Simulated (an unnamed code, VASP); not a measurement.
## Two plane-wave programs on CsI

```
Cs I
1.0
     0.00000    3.88767    3.88767
     3.88767    0.00000    3.88767
     3.88767    3.88767    0.00000
Cs I
1 1
Cartesian
  0.0000 0.0000 0.0000
  3.8877 3.8877 3.8877
```

Alike in both runs: task single point; functional PBE; k mesh 6 × 6 × 6; occupations gaussian, width 0.02 eV; no spin polarisation.

```csv
,VASP,unnamed code
version,VASP 6.6.1,unnamed code
potentials or method,"VASP PAW PBE potentials, release 64 (Cs_sv, I), cutoff 500 eV","scalar-relativistic, plane waves, PAW"
valence electrons in the cell,16,26
```

|  | VASP | unnamed code | unnamed code less VASP |
| --- | --- | --- | --- |
| gap on the k mesh at the Fermi level (eV) | 3.92 | 3.93 | +0.011 |
| least direct gap on the mesh (eV) | 3.92 | 3.93 | +0.011 |
| pressure (GPa) | 0.3 | 0.3 | -0.02 |

The functional is the same, so the differences come from potentials, cutoffs and numerics. VASP's potentials hold 16 valence electrons a cell and the unnamed code's 26, so a difference there can come from the potentials and not from the codes.

Neither program's run includes spin-orbit coupling.

Run times:

- unnamed code: 2.6 s of wall time on 1 thread (processor not recorded), started by `dft run input.yaml --threads 1 --pin off --max-ram 2560MiB --backend cpu --events-out ev --progress --plain --runs-dir out`.

Each time is that of a single run on a shared host, so it is rough. A run may also have computed things that aren't shown. The unnamed code was a development build.
